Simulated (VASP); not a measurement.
# LiF (Fm-3m) in VASP: single point with PBE

Aim: the single point of LiF with PBE.

Program: VASP 6.6.1. These are calculated values, not measurements. Logs are shortened: lines on timing, memory, paths and dates and some standing lists are left out, and cuts for length are marked.

## 1. The cell of the first run

The structure is cubic, space group Fm-3m (No. 225). The conventional cell has a = 3.973 Å, b = 3.973 Å, c = 3.973 Å, α = 90.00°, β = 90.00°, γ = 90.00°. Li (site symmetry m-3m) has 6 F at 1.99 Å within 2.6 Å. F (site symmetry m-3m) has 6 Li at 1.99 Å within 2.6 Å.

## 2. Single point, PBE, non-collinear spin, zero start, spin-orbit coupling

INCAR reads:

```
  PREC = Accurate
  ENCUT = 750
  EDIFF = 1E-6
  ISMEAR = 0
  SIGMA = 0.02
  LREAL = False
  LASPH = True
  NELM = 200
  ALGO = Normal
  ISIF = 2
  LWAVE = False
  LCHARG = False
  MAGMOM = 0 0 0 0 0 0
  LORBIT = 11
  LSORBIT = True
  GGA_COMPAT = False
  LORBMOM = True
  GGA = PE
  NBANDS = 22
```

KPOINTS reads:

```
regular mesh
0
Gamma
  10 10 10
```

POSCAR reads:

```
LiF
1.0
    0.0000000000      1.9865547229      1.9865547229
    1.9865547229      0.0000000000      1.9865547229
    1.9865547229      1.9865547229      0.0000000000
Li F
1 1
Direct
    0.0000000000      0.0000000000      0.0000000000
    0.5000000000      0.5000000000      0.5000000000
```

Potentials or basis: VASP PAW PBE potentials, release 64 (Li_sv, F).

Run with:

```bash
cat potpaw_PBE.64/Li_sv/POTCAR potpaw_PBE.64/F/POTCAR > POTCAR
mpirun -np 1 vasp_ncl > vasp.out
```

OUTCAR:

```text
PREC = Accurate
   ENCUT = 750
   EDIFF = 1E-6
   ISMEAR = 0
   LREAL = False
   LASPH = True
   NELM = 200
   ISIF = 2
   LORBIT = 11
   LSORBIT = True
   GGA = PE

 ion  position               nearest neighbor table
   1  0.000  0.000  0.000-   2 1.99   2 1.99   2 1.99   2 1.99   2 1.99   2 1.99
   2  0.500  0.500  0.500-   1 1.99   1 1.99   1 1.99   1 1.99   1 1.99   1 1.99

  LATTYP: Found a face centered cubic cell.
 ALAT       =     3.9731094458

  Lattice vectors:

 A1 = (   0.0000000000,   1.9865547229,   1.9865547229)
 A2 = (   1.9865547229,   0.0000000000,   1.9865547229)
 A3 = (   1.9865547229,   1.9865547229,   0.0000000000)

Analysis of symmetry for initial positions (statically):
=====================================================================
 Subroutine PRICEL returns:
 Original cell was already a primitive cell.

 Routine SETGRP: Setting up the symmetry group for a
 face centered cubic supercell.

 Subroutine GETGRP returns: Found 48 space group operations
 (whereof 48 operations were pure point group operations)
 out of a pool of 48 trial point group operations.

The static configuration has the point symmetry O_h .

Analysis of symmetry for dynamics (positions and initial velocities):
=====================================================================
 Subroutine PRICEL returns:
 Original cell was already a primitive cell.

 Routine SETGRP: Setting up the symmetry group for a
 face centered cubic supercell.

 Subroutine GETGRP returns: Found 48 space group operations
 (whereof 48 operations were pure point group operations)
 out of a pool of 48 trial point group operations.

The dynamic configuration has the point symmetry O_h .

Analysis of structural, dynamic, and magnetic symmetry:
=====================================================================
 Subroutine PRICEL returns:
 Original cell was already a primitive cell.

 Routine SETGRP: Setting up the symmetry group for a
 face centered cubic supercell.

 Subroutine GETGRP returns: Found 48 space group operations
 (whereof 48 operations were pure point group operations)
 out of a pool of 48 trial point group operations.

The overall configuration has the point symmetry O_h .

 Subroutine INISYM returns: Found 48 space group operations
 (whereof 48 operations are pure point group operations),
 and found     1 'primitive' translations

----------------------------------------------------------------------------------------

                                     Primitive cell

  volume of cell :      15.6795

  direct lattice vectors                    reciprocal lattice vectors
     0.000000000  1.986554723  1.986554723    -0.251692035  0.251692035  0.251692035
     1.986554723  0.000000000  1.986554723     0.251692035 -0.251692035  0.251692035
     1.986554723  1.986554723  0.000000000     0.251692035  0.251692035 -0.251692035

  length of vectors
     2.809412632  2.809412632  2.809412632     0.435943392  0.435943392  0.435943392

  position of ions in fractional coordinates (direct lattice)
     0.000000000  0.000000000  0.000000000
     0.500000000  0.500000000  0.500000000

  ion indices of the primitive-cell ions
   primitive index   ion index
                 1           1
                 2           2

----------------------------------------------------------------------------------------

 KPOINTS: regular mesh

Automatic generation of k-mesh.
 Grid dimensions read from file:
 generate k-points for:   10   10   10

 Generating k-lattice:

  Cartesian coordinates                     Fractional coordinates (reciprocal lattice)
    -0.025169203  0.025169203  0.025169203     0.100000000  0.000000000  0.000000000
     0.025169203 -0.025169203  0.025169203     0.000000000  0.100000000  0.000000000
     0.025169203  0.025169203 -0.025169203     0.000000000  0.000000000  0.100000000

  Length of vectors
     0.043594339  0.043594339  0.043594339

  Shift w.r.t. Gamma in fractional coordinates (k-lattice)
     0.000000000  0.000000000  0.000000000

 Subroutine IBZKPT returns following result:
 ===========================================

 Found     47 irreducible k-points:

 Following reciprocal coordinates:
            Coordinates               Weight
  0.000000  0.000000  0.000000      1.000000
  0.100000  0.000000  0.000000      8.000000
  0.200000  0.000000  0.000000      8.000000
  0.300000  0.000000  0.000000      8.000000
  0.400000  0.000000  0.000000      8.000000
  0.500000  0.000000  0.000000      4.000000
[... 16 lines left out ...]
  0.300000  0.300000  0.000000      6.000000
  0.400000  0.300000  0.000000     24.000000
 [... further k-points ...]
   k-points           NKPTS =     47   k-points in BZ     NKDIM =     47   number of bands    NBANDS=     22
[... 24 lines left out ...]
   ISYM   =      2    0-nonsym 1-usesym 2-fastsym
   POTIM  = 0.5000    time-step for ionic-motion
   TEBEG  =    0.0;   TEEND  =   0.0 temperature during run
   PSTRESS=    0.0 pullay stress
   NELECT =      10.0000    total number of electrons
   NUPDOWN=      -1.0000    fix difference up-down
   EMIN   =  10.00;   EMAX   =-10.00  energy-range for DOS
   EFERMI =   0.00;   METHOD = LEGACY
   ISMEAR =     0;   SIGMA  =   0.02  broadening in eV -4-tet -1-fermi 0-gaus
   EFERMI_NEDOS =   21; number of points for ismear=-14 and -15
   IALGO  =     38    algorithm
   IMIX   =      4    mixing-type and parameters
     AMIX     =   0.40;   BMIX     =  1.00
     AMIX_MAG =   1.60;   BMIX_MAG =  1.00
  volume/ion in A,a.u.               =       7.84        52.91
  Fermi-wavevector in a.u.,A,eV,Ry     =   1.409173  2.662951 27.018020  1.985768
  Thomas-Fermi vector in A             =   2.531256
   LORBIT       =     11    0 simple, 1 ext, 2 COOP (PROOUT), +10 PAW based schemes
   GGA     = PE    functional components
   LHFCALC =     F    Hartree Fock is set to
   AEXX    =    0.0000 exact exchange contribution
   IVDW    =     0    specifies the selected vdW correction
   LEPSILON=     F    determine dielectric tensor
   LRPA    =     F    only Hartree local field effects (RPA)
 Gauss-broadening in eV      SIGMA  =   0.02
  energy-cutoff  :      750.00
  volume of cell :       15.68
 maximum number of plane-waves:      1496
 NGX is ok and might be reduce to    28

 number of electron      10.0000000 magnetization       0.0000000      0.0000000      0.0000000

 number of electron      10.0000003 magnetization       0.0000000     -0.0000000      0.0000000

 number of electron      10.0000003 magnetization      -0.0000000     -0.0000000     -0.0000000

 number of electron      10.0000003 magnetization      -0.0000000      0.0000000     -0.0000000

 Free energy of the ion-electron system (eV)
  ---------------------------------------------------
  ext. energy  EPLUGINS =         0.00000000
  ---------------------------------------------------
  free energy    TOTEN  =        -9.62812077 eV

  energy without entropy =       -9.62812077  energy(sigma->0) =       -9.62812077

 E-fermi :  -0.6330     XC(G=0): -10.1868

 val. band max:       -0.7518706179   @ k =   0.0000   0.0000   0.0000
 cond. band min:       8.6793739826   @ k =   0.0000   0.0000   0.0000
 fundamental gap:      9.4312446005
 Fermi energy:        -0.6330050068

 k-point     1 :       0.0000    0.0000    0.0000
  band No.  band energies     occupation
      1     -41.5913      1.00000
      2     -41.5913      1.00000
      3     -20.8614      1.00000
      4     -20.8614      1.00000
      5      -0.8165      1.00000
      6      -0.8165      1.00000
[... 589 lines left out ...]
     21      34.1019      0.00000
     22      34.1019      0.00000

 [... further k-points ...]

------------------------ aborting loop because EDIFF is reached ----------------------------------------

  FORCE on cell =-STRESS in cart. coord.  units (eV):
  Direction    XX          YY          ZZ          XY          YZ          ZX
  --------------------------------------------------------------------------------------
  -------------------------------------------------------------------------------------
  Total        0.4649129      0.4649129      0.4649129      0.0000000      0.0000000     -0.0000000
  in kB       47.5062270     47.5062270     47.5062270      0.0000000      0.0000000     -0.0000000
  external PRESSURE =      47.5062270 kB  Pullay stress =       0.0000000 kB

 VOLUME and BASIS-vectors are now :
 -----------------------------------------------------------------------------
  energy-cutoff  :      750.00
  volume of cell :       15.68
      direct lattice vectors                 reciprocal lattice vectors
     0.000000000  1.986554723  1.986554723    -0.251692035  0.251692035  0.251692035
     1.986554723  0.000000000  1.986554723     0.251692035 -0.251692035  0.251692035
     1.986554723  1.986554723  0.000000000     0.251692035  0.251692035 -0.251692035

 POSITION                                       TOTAL-FORCE (eV/Angst)
 -----------------------------------------------------------------------------------
      0.00000      0.00000      0.00000        -0.000000     -0.000000      0.000000
      1.98655      1.98655      1.98655         0.000000      0.000000     -0.000000
 -----------------------------------------------------------------------------------
    total drift:                                0.000000      0.000000      0.000000

  FREE ENERGIE OF THE ION-ELECTRON SYSTEM (eV)
  ---------------------------------------------------
  free  energy   TOTEN  =        -9.6281207686 eV

  energy  without entropy=       -9.6281207686  energy(sigma->0) =       -9.62812077

 orbital moment (x)

 # of ion     p       tot
 --------------------------------
  1         0.000   0.000
  2         0.000   0.000
 --------------------------------
            0.000   0.000

 orbital moment (y)

 # of ion     p       tot
 --------------------------------
  1         0.000   0.000
  2         0.000   0.000
 --------------------------------
            0.000   0.000

 orbital moment (z)

 # of ion     p       tot
 --------------------------------
  1         0.000   0.000
  2        -0.000  -0.000
 --------------------------------
           -0.000  -0.000

 Spin-Orbit-Coupling matrix elements

 Ion:    1  E_soc:     -0.0000002
 l=   1
     0.0000000    -0.0000000    -0.0000000
    -0.0000000     0.0000000    -0.0000000
    -0.0000000    -0.0000000     0.0000000
 l=   2
     0.0000000     0.0000000     0.0000000     0.0000000     0.0000000
     0.0000000     0.0000000     0.0000000     0.0000000     0.0000000
     0.0000000     0.0000000     0.0000000     0.0000000     0.0000000
     0.0000000     0.0000000     0.0000000     0.0000000     0.0000000
     0.0000000     0.0000000     0.0000000     0.0000000     0.0000000
 l=   3
     0.0000000     0.0000000     0.0000000     0.0000000     0.0000000     0.0000000     0.0000000
     0.0000000     0.0000000     0.0000000     0.0000000     0.0000000     0.0000000     0.0000000
     0.0000000     0.0000000     0.0000000     0.0000000     0.0000000     0.0000000     0.0000000
     0.0000000     0.0000000     0.0000000     0.0000000     0.0000000     0.0000000     0.0000000
     0.0000000     0.0000000     0.0000000     0.0000000     0.0000000     0.0000000     0.0000000
     0.0000000     0.0000000     0.0000000     0.0000000     0.0000000     0.0000000     0.0000000
     0.0000000     0.0000000     0.0000000     0.0000000     0.0000000     0.0000000     0.0000000

 Ion:    2  E_soc:     -0.0003462
 l=   1
     0.0000000    -0.0000577    -0.0000577
    -0.0000577     0.0000000    -0.0000577
    -0.0000577    -0.0000577     0.0000000
 l=   2
     0.0000000     0.0000000     0.0000000     0.0000000     0.0000000
     0.0000000     0.0000000     0.0000000     0.0000000     0.0000000
     0.0000000     0.0000000     0.0000000     0.0000000     0.0000000
     0.0000000     0.0000000     0.0000000     0.0000000     0.0000000
     0.0000000     0.0000000     0.0000000     0.0000000     0.0000000
 l=   3
     0.0000000     0.0000000     0.0000000     0.0000000     0.0000000     0.0000000     0.0000000
     0.0000000     0.0000000     0.0000000     0.0000000     0.0000000     0.0000000     0.0000000
     0.0000000     0.0000000     0.0000000     0.0000000     0.0000000     0.0000000     0.0000000
     0.0000000     0.0000000     0.0000000     0.0000000     0.0000000     0.0000000     0.0000000
     0.0000000     0.0000000     0.0000000     0.0000000     0.0000000     0.0000000     0.0000000
     0.0000000     0.0000000     0.0000000     0.0000000     0.0000000     0.0000000     0.0000000
     0.0000000     0.0000000     0.0000000     0.0000000     0.0000000     0.0000000     0.0000000

 total charge

# of ion       s       p       d       tot
------------------------------------------
    1        2.020   0.052   0.000   2.072
    2        1.725   4.424   0.000   6.149
--------------------------------------------------
tot          3.745   4.476   0.000   8.221

 magnetization (x)

# of ion       s       p       d       tot
------------------------------------------
    1       -0.000  -0.000   0.000  -0.000
    2       -0.000   0.000   0.000  -0.000
--------------------------------------------------
tot         -0.000   0.000   0.000  -0.000

 magnetization (y)

# of ion       s       p       d       tot
------------------------------------------
    1       -0.000  -0.000   0.000  -0.000
    2        0.000   0.000   0.000   0.000
--------------------------------------------------
tot         -0.000  -0.000   0.000  -0.000

 magnetization (z)

# of ion       s       p       d       tot
------------------------------------------
    1        0.000  -0.000   0.000  -0.000
    2        0.000   0.000   0.000   0.000
--------------------------------------------------
tot          0.000  -0.000   0.000   0.000
```

It took 77 s on 1 thread of Intel Xeon 8481C, shared host; peak memory 0.25 GiB.

What came out:

```
Free energy                                           : -9.6281 eV
Pressure                                              : 4.8 GPa
Net moment                                            : 0.00 μB per cell
Valence electrons inside the program's atomic spheres : Li 2.07; F 6.15
```

Moments on the atoms (μB; x, y, z):
```
Li  0.00 0.00 0.00
F   0.00 0.00 0.00
```

Caveat: the cell stands under pressure.
